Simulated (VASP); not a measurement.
# CeO2: phonons with PBE+U

CeO2:

```
Ce O
1.0
     0.00000    2.73591    2.73591
     2.73591    0.00000    2.73591
     2.73591    2.73591    0.00000
Ce O
1 2
Cartesian
  0.0000 0.0000 0.0000
  1.3680 1.3680 1.3680
  4.1039 4.1039 4.1039
```

This cell differs from its parent crystal: zone-centre phonons by finite displacements, with the field response.

* Program: VASP 6.6.1
* Task: phonons
* Functional: PBE
* Potentials or basis: VASP PAW PBE potentials, release 64 (Ce, O)
* Cutoff: 520 eV
* k mesh: 12 × 12 × 12
* Occupations: gaussian, width 0.01 eV
* Spin: no spin polarisation
* Hubbard terms: Ce f U = 5.0 eV
* Dipole correction: no
* Further INCAR settings: ALGO = Normal; EDIFF = 1e-08; NBANDS = 19; IBRION = 6; POTIM = 0.015; NSW = 1

* Highest phonon frequency at Γ, LO-TO splitting left out: 444 cm⁻¹

Phonon frequencies in cm⁻¹ (negative: imaginary):
```
              q point                    frequencies
(0.000, 0.000, 0.000)  0 0 0 285 285 285 444 444 444
```

Eigenvalues of the final occupation matrices:
```csv
site,spin,trace,eigenvalues
site 1 f,1,0.36,0.03 0.03 0.03 0.05 0.05 0.05 0.14
site 1 f,2,0.36,0.03 0.03 0.03 0.05 0.05 0.05 0.14
```

Wall time 6.5 min on 1 thread of Intel(R) Xeon(R) 6975P-C (Granite Rapids) (shared host), peak memory 0.48 GiB.

Caveat: the cell differs from its parent crystal (zone-centre phonons by finite displacements, with the field response); the cell wasn't relaxed at this level first, which shifts response properties; spin-orbit coupling is left out, which moves the levels of the heavy elements; the run has no spin polarisation. Spin polarisation is off, so any magnetic state and its effect on volume and gap are missing.
